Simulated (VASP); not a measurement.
A run of VASP 6.6.1:

The input INCAR:

```
SYSTEM = Th
PREC = Accurate
ENCUT = 500
EDIFF = 1E-6
ISMEAR = 1
SIGMA = 0.01
LREAL = .False.
LASPH = .True.
NELM = 200
ALGO = Normal
ISIF = 2
LWAVE = .False.
LCHARG = .False.
NBANDS = 12
GGA_COMPAT = .False.
LMAXMIX = 6
```

Contents of KPOINTS:

```
Automatic mesh
0
Gamma
  6 6 6
  0 0 0
```

Contents of POSCAR:

```
Th
1.0
   -2.0550000000      2.0550000000      2.0550000000
    2.0550000000     -2.0550000000      2.0550000000
    2.0550000000      2.0550000000     -2.0550000000
Th
1
Direct
    0.0000000000      0.0000000000      0.0000000000
```

Potentials or basis: VASP PAW LDA potentials, release 64 (Th).

Command:

```sh
$ cat potpaw_LDA.64/Th/POTCAR > POTCAR
$ mpirun -np 1 vasp_std > vasp.out
```

Hardware: 1 thread of Intel Xeon 8259CL, with other jobs on the host.

How long does it take, and how much memory?

It took 13 s on 1 thread of Intel Xeon 8259CL (shared host), peak memory 0.15 GiB. Counts: scf iterations 12, k points 16.
